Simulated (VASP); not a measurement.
# Ta9CN9 in VASP: notebook

Runs on Ta9CN9. Level: PBE. Tasks: single point.

Program: VASP 6.6.1. These are calculated values, not measurements. Logs are shortened: lines on timing, memory, paths and dates and some standing lists are left out, and cuts for length are marked.

## 1. The cell of the first run

The cell holds a slab with vacuum, 19 atoms: a = 5.956 Å, b = 5.956 Å, c = 17.846 Å, α = 90.00°, β = 90.00°, γ = 98.14°.

## 2. Single point, PBE, collinear spin, zero start

INCAR reads:

```
SYSTEM = Ta9CN9
PREC = Accurate
ENCUT = 520
EDIFF = 1E-7
ISMEAR = -1
SIGMA = 0.05
LREAL = Auto
LASPH = .True.
NELM = 150
ALGO = Normal
ISIF = 2
LWAVE = .False.
LCHARG = .True.
ISPIN = 2
MAGMOM = 0 0 0 0 0 0 0 0 0 0 0 0 0 0 0 0 0 0 0
LORBIT = 11
LMAXMIX = 4
GGA = PE
LELF = .True.
LVHAR = .True.
NBANDS = 93
```

KPOINTS reads:

```
Automatic mesh
0
Gamma
  2 2 1
  0 0 0
```

POSCAR reads:

```
Ta9CN9
1.0
    5.9558660000      0.0000000000      0.0000000000
   -0.8437540000      5.8957960000      0.0000000000
    0.0000000000      0.0000000000     17.8457810000
Ta N C
9 9 1
Direct
    0.2279086649      0.5489674337      0.1143967866
    0.5693487723      0.2055871675      0.1190589529
    0.0000000000      0.0000000000      0.0560356535
    0.9543275712      0.2795212046      0.2290009050
    0.2869519805      0.9285260209      0.2271573320
    0.7639631126      0.7282477209      0.1595222983
    0.6872398175      1.0167753430      0.3282792723
    0.9886890394      0.6769738980      0.3271697663
    0.4642266883      0.4582756934      0.2966975780
    0.3010725879      0.9383635390      0.0972610837
    0.5475043784      0.5475087673      0.0793128639
    0.9365744376      0.3227384394      0.1035426805
    0.0588356883      0.6413213754      0.2160454619
    0.3311006105      0.2896470638      0.2110638924
    0.6524334088      0.0135181068      0.2108901818
    0.7736554081      0.3544729160      0.3334569667
    1.0075635226      0.9915370206      0.2930328463
    0.3704790869      0.7695652970      0.3293551568
    0.2833757295      0.6043797988      0.3812385684
```

Potentials or basis: VASP PAW PBE potentials, release 64 (Ta_pv, N, C).

Started as:

```
$ cat potpaw_PBE.64/Ta_pv/POTCAR potpaw_PBE.64/N/POTCAR potpaw_PBE.64/C/POTCAR > POTCAR
$ mpirun -np 1 vasp_std > vasp.out
```

OUTCAR:

```text
SYSTEM = Ta9CN9
   PREC = Accurate
   ENCUT = 520
   EDIFF = 1E-7
   ISMEAR = -1
   LREAL = Auto
   LASPH = .True.
   NELM = 150
   ISIF = 2
   ISPIN = 2
   LORBIT = 11
   GGA = PE

 ion  position               nearest neighbor table
   1  0.228  0.549  0.114-  11 2.00  12 2.05  13 2.18  10 2.32  14 2.45   4 2.94   5 3.01   2 3.08
                             6 3.20   6 3.32   3 3.34   3 3.52
   2  0.569  0.206  0.119-  15 2.10  10 2.13  11 2.18  12 2.22  14 2.27   5 2.91   4 3.00   1 3.08
                             3 3.20   6 3.25   6 3.30   9 3.60
   3  0.000  0.000  0.056-  10 2.02  12 2.18   6 2.71   2 3.20   1 3.34   1 3.52   4 3.54   5 3.55

   4  0.954  0.280  0.229-  17 2.12  13 2.17  16 2.23  15 2.25  12 2.26  14 2.26   7 2.72   8 2.93
                             1 2.94   2 3.00   5 3.08   6 3.29   9 3.30   9 3.46   3 3.54   6 3.54
   5  0.287  0.929  0.227-  13 2.04  17 2.11  18 2.15  14 2.15  15 2.18  10 2.32   8 2.80   2 2.91
                             7 2.98   1 3.01   4 3.08   9 3.37   6 3.40   9 3.42   6 3.45   3 3.55
   6  0.764  0.728  0.160-  11 2.12  15 2.12  13 2.15   3 2.71   1 3.20   2 3.25   4 3.29   2 3.30
                             8 3.31   9 3.31   1 3.32   5 3.40   5 3.45   7 3.53   4 3.54
   7  0.687  0.017  0.328-  16 2.01  17 2.03  15 2.10  18 2.22   4 2.72   8 2.89   5 2.98   9 3.16
                             9 3.45   6 3.53
   8  0.989  0.677  0.327-  17 1.96  13 2.04  19 2.10  16 2.16  18 2.26   5 2.80   7 2.89   4 2.93
                             9 3.26   6 3.31   9 3.33
   9  0.464  0.458  0.297-  14 1.94  18 2.09  19 2.11  16 2.13   7 3.16   8 3.26   4 3.30   6 3.31
                             8 3.33   5 3.37   5 3.42   7 3.45   4 3.46   2 3.60
  10  0.301  0.938  0.097-   3 2.02   2 2.13   1 2.32   5 2.32
  11  0.548  0.548  0.079-   1 2.00   6 2.12   2 2.18
  12  0.937  0.323  0.104-   1 2.05   3 2.18   2 2.22   4 2.26
  13  0.059  0.641  0.216-   5 2.04   8 2.04   6 2.15   4 2.17   1 2.18
  14  0.331  0.290  0.211-   9 1.94   5 2.15   4 2.26   2 2.27   1 2.45
  15  0.652  0.014  0.211-   2 2.10   7 2.10   6 2.12   5 2.18   4 2.25
  16  0.774  0.354  0.333-   7 2.01   9 2.13   8 2.16   4 2.23
  17  0.008  0.992  0.293-   8 1.96   7 2.03   5 2.11   4 2.12
  18  0.370  0.770  0.329-  19 1.40   9 2.09   5 2.15   7 2.22   8 2.26
  19  0.283  0.604  0.381-  18 1.40   8 2.10   9 2.11

  LATTYP: Found a base centered orthorhombic cell.
 ALAT       =     7.8034671508
 B/A-ratio  =     1.1532996197
 C/A-ratio  =     2.2869040972

  Lattice vectors:

 A1 = (   5.9558660000,   0.0000000000,   0.0000000000)
 A2 = (  -0.8437540000,   5.8957960000,   0.0000000000)
 A3 = (   0.0000000000,   0.0000000000,  17.8457810000)

Analysis of symmetry for initial positions (statically):
=====================================================================
 Subroutine PRICEL returns:
 Original cell was already a primitive cell.

 Routine SETGRP: Setting up the symmetry group for a
 base centered orthorhombic supercell.

 Subroutine GETGRP returns: Found  1 space group operations
 (whereof  1 operations were pure point group operations)
 out of a pool of  8 trial point group operations.

[... 195 lines left out ...]
 fundamental gap:      0.1461622024
 Fermi energy:         0.0623447756

 spin component 1

 k-point     1 :       0.0000    0.0000    0.0000
  band No.  band energies     occupation
      1     -35.9278      1.00000
      2     -35.7766      1.00000
      3     -35.6892      1.00000
      4     -35.6823      1.00000
      5     -35.6417      1.00000
      6     -35.6025      1.00000
[... 345 lines left out ...]
     85       2.1610      0.00000
     86       2.2080      0.00000
 Fermi energy:         0.0623447756

 spin component 2

 k-point     1 :       0.0000    0.0000    0.0000
  band No.  band energies     occupation
      1     -35.9278      1.00000
      2     -35.7766      1.00000
      3     -35.6892      1.00000
      4     -35.6823      1.00000
      5     -35.6417      1.00000
      6     -35.6025      1.00000
[... 345 lines left out ...]
     85       2.1610      0.00000
     86       2.2080      0.00000
 [bands above 86 left out]

------------------------ aborting loop because EDIFF is reached ----------------------------------------

  FORCE on cell =-STRESS in cart. coord.  units (eV):
  Direction    XX          YY          ZZ          XY          YZ          ZX
  --------------------------------------------------------------------------------------
  -------------------------------------------------------------------------------------
  Total       -7.3109858     -6.7971443     -7.7311285      0.5743868     -2.1483616     -3.9657452
  in kB      -18.6923367    -17.3785744    -19.7665353      1.4685613     -5.4928159    -10.1394048
  external PRESSURE =     -18.6124821 kB  Pullay stress =       0.0000000 kB

 VOLUME and BASIS-vectors are now :
 -----------------------------------------------------------------------------
  energy-cutoff  :      520.00
  volume of cell :      626.65
      direct lattice vectors                 reciprocal lattice vectors
     5.955866000  0.000000000  0.000000000     0.167901696  0.024028601  0.000000000
    -0.843754000  5.895796000  0.000000000     0.000000000  0.169612381  0.000000000
     0.000000000  0.000000000 17.845781000     0.000000000  0.000000000  0.056035653

 POSITION                                       TOTAL-FORCE (eV/Angst)
 -----------------------------------------------------------------------------------
      0.89420      3.23660      2.04150         1.028491      1.164523      1.205649
      3.21750      1.21210      2.12470        -0.034761      1.914096     -0.026408
      0.00000      0.00000      1.00000         1.556661      1.180351      2.458659
      5.44800      1.64800      4.08670         0.579289     -0.584770     -1.537958
      0.92560      5.47440      4.05380         0.650097      1.858182     -0.784569
      3.93560      4.29360      2.84680        -1.409375     -0.105520     -0.333720
[... 11 lines left out ...]
      1.55720      4.53720      5.87760         0.650541      1.647896     -0.515671
      1.17780      3.56330      6.80350        -0.658305     -0.846225      0.494208
 -----------------------------------------------------------------------------------
    total drift:                                0.002160      0.003587      0.003308

  FREE ENERGIE OF THE ION-ELECTRON SYSTEM (eV)
  ---------------------------------------------------
  free  energy   TOTEN  =      -195.7853300235 eV

  energy  without entropy=     -195.7438266999  energy(sigma->0) =     -195.76457836

 total charge

# of ion       s       p       d       tot
------------------------------------------
    1        0.292   6.212   2.305   8.809
    2        0.294   6.209   2.282   8.785
    3        0.379   6.075   2.316   8.769
    4        0.293   6.234   2.351   8.877
    5        0.302   6.268   2.397   8.968
    6        0.321   6.177   2.311   8.809
[... 11 lines left out ...]
   18        1.241   2.593   0.000   3.834
   19        0.914   1.481   0.000   2.395
--------------------------------------------------
tot         15.064  79.793  21.270 116.127

 magnetization (x)

# of ion       s       p       d       tot
------------------------------------------
    1        0.000   0.000   0.000   0.000
    2        0.000  -0.000   0.000   0.000
    3        0.000   0.000   0.000   0.000
    4       -0.000   0.000   0.000   0.000
    5        0.000  -0.000  -0.000  -0.000
    6        0.000   0.000   0.000   0.000
[... 11 lines left out ...]
   18       -0.000  -0.000   0.000  -0.000
   19        0.000  -0.000   0.000  -0.000
--------------------------------------------------
tot          0.000   0.000   0.000   0.000
```

OSZICAR:

```text
N       E                     dE             d eps       ncg     rms          rms(c)
DAV:   1     0.133963544046E+04    0.13396E+04   -0.77878E+04  1744   0.140E+03
DAV:   2    -0.100744554220E+03   -0.14404E+04   -0.14047E+04  1800   0.373E+02
DAV:   3    -0.226723874205E+03   -0.12598E+03   -0.12375E+03  1800   0.102E+02
[... 27 lines left out ...]
DAV:  31    -0.195785326348E+03   -0.60465E-05   -0.37727E-06  1608   0.198E-03    0.555E-04
DAV:  32    -0.195785329246E+03   -0.28977E-05   -0.89520E-07  1168   0.102E-03    0.319E-04
DAV:  33    -0.195785329753E+03   -0.50734E-06   -0.14769E-07  1200   0.539E-04    0.137E-04
DAV:  34    -0.195785329943E+03   -0.18993E-06   -0.35448E-08  1080   0.326E-04    0.777E-05
DAV:  35    -0.195785330023E+03   -0.80438E-07   -0.12219E-08  1008   0.214E-04
   1 F= -.19578533E+03 E0= -.19576458E+03  d E =-.415033E-01  mag=     0.0000
```

stdout:

```text
POSCAR found type information on POSCAR TaN C
 POSCAR found :  3 types and      19 ions
 scaLAPACK will be used
 LDA part: xc-table for (Slater+PW92), standard interpolation
 POSCAR, INCAR and KPOINTS ok, starting setup
 FFT: planning ... GRIDC
 FFT: planning ... GRID_SOFT
 FFT: planning ... GRID
 WAVECAR not read
 entering main loop
```

It took 53 min on 1 thread of Oxide Virtual Turin-like, shared host; peak memory 1.1 GiB.

What came out:

| Item | Value |
| --- | --- |
| Free energy | -195.7853 eV |
| Largest force | 3.286 eV/Å |
| Band gap on the k mesh | zero (filled and empty bands overlap) |
| Net moment | 0.00 μB per cell |
| Valence electrons inside the program's atomic spheres | Ta 8.81, 8.79, 8.77, 8.88, 8.97, 8.96, 9.05 (each value once); N 3.67, 3.68, 3.82, 3.76, 3.77, 3.73, 3.81, 3.83 (each value once); C 2.40 |

Forces on the atoms (eV/Å):
```
Ta   1.028  1.165  1.206
Ta  -0.035  1.914 -0.026
Ta   1.557  1.180  2.459
Ta   0.579 -0.585 -1.538
Ta   0.650  1.858 -0.785
Ta  -1.409 -0.106 -0.334
Ta  -1.129 -1.939 -0.463
Ta  -0.388 -2.316  1.645
Ta   2.666  1.217  0.558
N   -0.989 -0.434  0.134
N    0.487 -0.870  1.125
N    0.144 -2.392 -0.326
N   -1.330 -1.666 -1.805
N   -1.892 -0.493 -2.641
N    0.111 -0.185  0.334
N   -0.399  0.524 -0.324
N    0.355  2.325  0.802
N    0.651  1.648 -0.516
C   -0.658 -0.846  0.494
```

Levels at points of the mesh, in eV from the Fermi level:
Spin up:
```tsv
k point	band 71	band 72	band 73	band 74	band 75	band 76	band 77	band 78
(0.00, 0.00, 0.00)	-0.79	-0.63	-0.42	-0.29	-0.19	0.31	0.33	0.42
(0.50, 0.00, 0.00)	-0.85	-0.65	-0.36	-0.12	0.06	0.40	0.54	0.64
(0.00, 0.50, 0.00)	-0.65	-0.50	-0.44	-0.08	0.25	0.28	0.61	0.72
(0.50, 0.50, 0.00)	-0.91	-0.60	-0.41	0.16	0.38	0.50	0.69	0.71
```
Spin down:
| k point | band 70 | band 71 | band 72 | band 73 | band 74 | band 75 | band 76 | band 77 | band 78 | band 79 |
| --- | --- | --- | --- | --- | --- | --- | --- | --- | --- | --- |
| (0.00, 0.00, 0.00) | -1.16 | -0.79 | -0.63 | -0.42 | -0.29 | -0.19 | 0.31 | 0.33 | 0.42 | 0.80 |
| (0.50, 0.00, 0.00) | -1.17 | -0.85 | -0.65 | -0.36 | -0.12 | 0.06 | 0.40 | 0.54 | 0.64 | 0.95 |
| (0.00, 0.50, 0.00) | -1.09 | -0.65 | -0.50 | -0.44 | -0.08 | 0.25 | 0.28 | 0.61 | 0.72 | 0.87 |
| (0.50, 0.50, 0.00) | -1.09 | -0.91 | -0.60 | -0.41 | 0.16 | 0.38 | 0.50 | 0.69 | 0.71 | 1.00 |

Caveat: the k points lie up to 0.53 Å⁻¹ apart; there is no dipole correction, which matters where the two faces differ; spin-orbit coupling is left out, which moves the levels of the heavy elements.

## 3. Single point, PBE, collinear spin, zero start

INCAR: that of step 2 with these lines changed.

```diff
@@ -12,3 +12,3 @@
 LWAVE = .False.
-LCHARG = .True.
+LCHARG = .False.
 ISPIN = 2
@@ -18,4 +18,2 @@
 GGA = PE
-LELF = .True.
-LVHAR = .True.
 NBANDS = 93
```

KPOINTS reads:

```
regular mesh
0
Gamma
  2 2 1
  0 0 0
```

POSCAR reads:

```
Ta9CN9
1.0
    5.9558660000      0.0000000000      0.0000000000
   -0.8437540000      5.8957960000      0.0000000000
    0.0000000000      0.0000000000     17.8457810000
Ta N C
9 9 1
Direct
    0.2491234402      0.5934737226      0.1308152330
    0.5787564766      0.2549274093      0.1239116405
    0.0000000000      0.0000000000      0.0560356535
    0.9638027786      0.2634419508      0.2263167972
    0.2814668491      0.9685036592      0.2302897251
    0.7367143095      0.7538591905      0.1719229884
    0.6684579749      0.9657389774      0.3302909522
    1.0152773397      0.6573667067      0.3399514989
    0.5324077170      0.5002038741      0.2919681688
    0.2992363709      0.9904684626      0.1038844980
    0.5475043784      0.5475087673      0.0793128639
    0.9456879619      0.2800470030      0.0902510235
    0.0264757485      0.6584691872      0.2239801105
    0.3002746208      0.3212967341      0.1929643763
    0.6300053690      0.0184029434      0.2141234390
    0.7999965277      0.3629874575      0.3289797180
    1.0094846166      1.0003568645      0.2977902732
    0.3864716713      0.7741278701      0.3597432917
    0.2943958406      0.5318874669      0.3791708528
```

Potentials or basis: VASP PAW PBE potentials, release 64 (Ta_pv, N, C).

Started as:

```
$ cat potpaw_PBE.64/Ta_pv/POTCAR potpaw_PBE.64/N/POTCAR potpaw_PBE.64/C/POTCAR > POTCAR
$ mpirun -np 1 vasp_std > vasp.out
```

OUTCAR:

```text
SYSTEM = Ta9CN9
   PREC = Accurate
   ENCUT = 520
   EDIFF = 1E-7
   ISMEAR = -1
   LREAL = Auto
   LASPH = .True.
   NELM = 150
   ISIF = 2
   ISPIN = 2
   LORBIT = 11
   GGA = PE

 ion  position               nearest neighbor table
   1  0.249  0.593  0.131-  14 2.02  11 2.05  13 2.19  10 2.39  12 2.51   5 2.84   4 2.95   2 3.01
                             6 3.02   3 3.30   6 3.40   9 3.42
   2  0.579  0.255  0.124-  11 1.95  14 2.15  10 2.15  15 2.19  12 2.25   4 2.93   5 2.97   1 3.01
                             6 3.11   3 3.34   9 3.36   6 3.36
   3  0.000  0.000  0.056-  12 1.85  10 1.98   6 2.87   1 3.30   2 3.34   4 3.44   5 3.55
   4  0.964  0.263  0.226-  17 2.07  14 2.07  16 2.20  15 2.30  13 2.33  12 2.43   5 2.76   2 2.93
                             1 2.95   7 2.97   8 3.08   6 3.29   9 3.31   3 3.44   6 3.52
   5  0.281  0.969  0.230-  17 2.05  15 2.08  14 2.19  13 2.22  10 2.26   4 2.76   1 2.84   7 2.92
[... 998 lines left out ...]
      1.30460      3.13590      6.76660         0.653753      0.602646     -0.342337
 -----------------------------------------------------------------------------------
    total drift:                               -0.004438      0.000538     -0.003975

  FREE ENERGIE OF THE ION-ELECTRON SYSTEM (eV)
  ---------------------------------------------------
  free  energy   TOTEN  =      -194.9217691435 eV

  energy  without entropy=     -194.8664188660  energy(sigma->0) =     -194.89409400

 total charge

# of ion       s       p       d       tot
------------------------------------------
    1        0.312   6.208   2.304   8.825
    2        0.322   6.239   2.333   8.894
    3        0.412   6.115   2.454   8.981
    4        0.300   6.232   2.369   8.901
    5        0.312   6.241   2.419   8.972
    6        0.340   6.213   2.401   8.954
[... 11 lines left out ...]
   18        1.265   2.452   0.000   3.717
   19        0.919   1.434   0.000   2.353
--------------------------------------------------
tot         15.257  79.602  21.432 116.291

 magnetization (x)

# of ion       s       p       d       tot
------------------------------------------
    1        0.000   0.000   0.000   0.000
    2        0.000   0.000   0.000   0.000
    3        0.000   0.000   0.000   0.000
    4        0.000   0.000  -0.000  -0.000
    5        0.000   0.000   0.000   0.000
    6        0.000   0.000   0.000   0.000
[... 11 lines left out ...]
   18       -0.000  -0.000   0.000  -0.000
   19       -0.000  -0.000   0.000  -0.000
--------------------------------------------------
tot         -0.000  -0.000   0.000   0.000
```

OSZICAR:

```text
N       E                     dE             d eps       ncg     rms          rms(c)
DAV:   1     0.133749814236E+04    0.13375E+04   -0.77907E+04  1744   0.140E+03
DAV:   2    -0.995825158980E+02   -0.14371E+04   -0.14005E+04  1794   0.372E+02
DAV:   3    -0.225279009122E+03   -0.12570E+03   -0.12352E+03  1792   0.101E+02
[... 24 lines left out ...]
DAV:  28    -0.194921764828E+03   -0.80169E-05   -0.37678E-07  1192   0.102E-03    0.500E-04
DAV:  29    -0.194921767745E+03   -0.29169E-05   -0.17291E-07  1168   0.616E-04    0.277E-04
DAV:  30    -0.194921768794E+03   -0.10492E-05   -0.79465E-08  1096   0.446E-04    0.142E-04
DAV:  31    -0.194921769045E+03   -0.25137E-06   -0.25335E-08  1152   0.265E-04    0.103E-04
DAV:  32    -0.194921769144E+03   -0.98224E-07   -0.90037E-09  1040   0.172E-04
   1 F= -.19492177E+03 E0= -.19489409E+03  d E =-.553503E-01  mag=     0.0000
```

Wall time 49 min (1 thread of Oxide Virtual Turin-like, shared host); peak memory 1.1 GiB.

What came out:

```
Free energy                                           : -194.9218 eV
Largest force                                         : 3.134 eV/Å
Band gap on the k mesh                                : zero (filled and empty bands overlap)
Net moment                                            : 0.00 μB per cell
Valence electrons inside the program's atomic spheres : Ta 8.82, 8.89, 8.98, 8.90, 8.97, 8.95, 8.93, 8.96, 8.88; N 3.69, 3.75, 3.78, 3.83, 3.73, 3.76, 3.72 (each value once); C 2.35
```

Forces in eV/Å, atoms in the order of the input:
```
Ta  -0.521  0.457 -1.539
Ta   0.295 -0.842 -0.586
Ta   1.258 -0.961  1.160
Ta  -2.586  1.423 -0.175
Ta  -0.018 -1.270 -1.092
Ta   1.813 -1.594 -1.726
Ta   1.381  2.042 -0.860
Ta  -0.647  0.902 -1.318
Ta  -2.233 -1.142  0.929
N   -0.590 -1.538 -0.433
N   -0.222  1.482  1.036
N   -0.845  1.553  1.834
N    1.389 -1.288 -1.147
N    1.136 -0.465  2.202
N    1.177  2.664  1.158
N   -0.756 -0.596 -0.220
N   -0.215  0.504  1.718
N   -0.469 -1.935 -0.600
C    0.654  0.603 -0.342
```

Levels at points of the mesh, in eV from the Fermi level:
Spin up:
```csv
k point,band 70,band 71,band 72,band 73,band 74,band 75,band 76,band 77,band 78,band 79
"(0.00, 0.00, 0.00)",-1.39,-1.28,-1.10,-0.85,-0.26,-0.01,0.19,0.31,0.63,0.97
"(0.50, 0.00, 0.00)",-1.50,-1.10,-0.96,-0.27,0.09,0.27,0.46,0.54,0.76,0.86
"(0.00, 0.50, 0.00)",-1.46,-1.35,-0.89,-0.56,-0.29,0.06,0.18,0.68,0.86,0.96
"(0.50, 0.50, 0.00)",-1.19,-0.98,-0.68,-0.44,-0.29,0.16,0.55,0.70,0.74,0.85
```
Spin down:
| k point | band 70 | band 71 | band 72 | band 73 | band 74 | band 75 | band 76 | band 77 | band 78 | band 79 |
| --- | --- | --- | --- | --- | --- | --- | --- | --- | --- | --- |
| (0.00, 0.00, 0.00) | -1.39 | -1.28 | -1.10 | -0.85 | -0.26 | -0.01 | 0.19 | 0.31 | 0.63 | 0.97 |
| (0.50, 0.00, 0.00) | -1.50 | -1.10 | -0.96 | -0.27 | 0.09 | 0.27 | 0.46 | 0.54 | 0.76 | 0.86 |
| (0.00, 0.50, 0.00) | -1.46 | -1.35 | -0.89 | -0.56 | -0.29 | 0.06 | 0.18 | 0.68 | 0.86 | 0.96 |
| (0.50, 0.50, 0.00) | -1.19 | -0.98 | -0.68 | -0.44 | -0.29 | 0.16 | 0.55 | 0.70 | 0.74 | 0.85 |

Caveat: the k points lie up to 0.53 Å⁻¹ apart; there is no dipole correction, which matters where the two faces differ; spin-orbit coupling is left out, which moves the levels of the heavy elements.

The gap in the log of VASP goes by the Fermi energy; the results here count the filled bands.